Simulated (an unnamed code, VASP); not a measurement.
One calculation of BaTiO3, two programs

INCAR

```
SYSTEM = BaTiO3
ALGO = Normal
EDIFF = 1E-6
ENCUT = 520
GGA = PS
ISIF = 2
ISMEAR = -1
LASPH = .True.
LCHARG = .False.
LREAL = .False.
LWAVE = .False.
NBANDS = 51
NELM = 100
PREC = Accurate
SIGMA = 0.05
```

The input KPOINTS:

```
k-points
0
Gamma
  7 7 4
  0 0 0
```

POSCAR

```
BaTiO3
1.0
    3.9998000000      0.0000000000      0.0000000000
    0.0000000000      3.9998000000      0.0000000000
    0.0000000000      0.0000000000      8.0360000000
Ba Ti O
2 2 6
Direct
    0.9993338700      0.0014896700      0.0020579800
    0.0006661300      0.9985103300      0.4979420200
    0.4893534700      0.4978615600      0.2399223900
    0.5106465300      0.5021384400      0.7420776100
    0.5027900500      0.5020959900      0.0107726400
    0.4972099500      0.4979040100      0.5052273600
    0.5056745700      0.0016777200      0.2580984100
    0.4943254300      0.9983222800      0.7569015900
    0.0077650300      0.4997120000      0.2626403600
    0.9922349700      0.5002880000      0.7523596400
```

The input input.yaml:

```yaml
crystal:
  lattice:
    - [3.9998, 0.0, 0.0]
    - [0.0, 3.9998, 0.0]
    - [0.0, 0.0, 8.036]
  atoms:
    - { symbol: Ba, position: [0.99933387, 0.00148967, 0.00205798] }
    - { symbol: Ba, position: [0.00066613, 0.99851033, 0.49794202] }
    - { symbol: Ti, position: [0.48935347, 0.49786156, 0.23992239] }
    - { symbol: Ti, position: [0.51064653, 0.50213844, 0.74207761] }
    - { symbol: O, position: [0.50279005, 0.50209599, 0.01077264] }
    - { symbol: O, position: [0.49720995, 0.49790401, 0.50522736] }
    - { symbol: O, position: [0.50567457, 0.00167772, 0.25809841] }
    - { symbol: O, position: [0.49432543, 0.99832228, 0.75690159] }
    - { symbol: O, position: [0.00776503, 0.499712, 0.26264036] }
    - { symbol: O, position: [0.99223497, 0.500288, 0.75235964] }
hamiltonian:
  xc: pbesol
  pseudopotentials: { kind: paw }
kpoints:
  mp_grid: { grid: [7, 7, 4] }
  band_path:
    path:
      - [[0.0, 0.0, 0.0], [0.0, 0.5, 0.0], [0.5, 0.5, 0.0], [0.0, 0.0, 0.0], [0.0, 0.0, 0.5], [0.0, 0.5, 0.5], [0.5, 0.5, 0.5], [0.0, 0.0, 0.5]]
      - [[0.0, 0.5, 0.0], [0.0, 0.5, 0.5]]
      - [[0.5, 0.5, 0.0], [0.5, 0.5, 0.5]]
    npoints: 10
scf:
  occupations: { method: fermi_dirac, width: 0.05 }
  n_extra_bands: 25
output:
  forces: true
  stress: true
  eigenvalues: true
  fatbands: false
```

Alike in both runs: functional PBEsol; k mesh 7 × 7 × 4; occupations fermi-dirac, width 0.05 eV; no spin polarisation.

|  | VASP | unnamed code |
| --- | --- | --- |
| version | VASP 6.6.1 | unnamed code |
| potentials or method | VASP PAW PBE potentials, release 64 (Ba_sv, Ti_sv, O) | unnamed-code PAW |
| plane-wave cutoff (eV) | 520 | 420 |
| valence electrons in the cell | 80 | 80 |
| task | single point | band structure |

```tsv
	VASP	unnamed code	unnamed code less VASP
gap on the k mesh at the Fermi level (eV)	1.95	2.01	+0.059
least direct gap on the mesh (eV)	2.18	2.20	+0.026
pressure (GPa)	-1.4	-3.2	-1.82
traceless stress, the component that is largest in VASP (GPa)	0.97	0.91	-0.054
rms of the force components (eV/Å)	0.322	0.320	-0.0019
```

VASP's potentials were made for PBE, not for PBEsol. Atom by atom the forces differ by 0.020 eV/Å (rms over components).

Neither program's run includes spin-orbit coupling. Noted on the unnamed code's run: the k mesh misses the band edges, so the gap on the mesh is wider than the one along the path.

How long it took:

|  | VASP | unnamed code |
| --- | --- | --- |
| wall time | not given | 41 s |
| run on | 1 core | 4 threads |
| processor | Intel Xeon Platinum 8488C (Sapphire Rapids) | Arm Neoverse V2 |
| launch command | `mpirun -np 1 vasp_std > vasp.out` | `dft run input.yaml --threads 4 --pin off --max-ram 11264MiB --backend cpu --events-out ev --progress --plain --runs-dir out` |

Each time is that of a single run on a shared host, so it is rough. A time includes anything else that the run computed. The unnamed code was a development build.
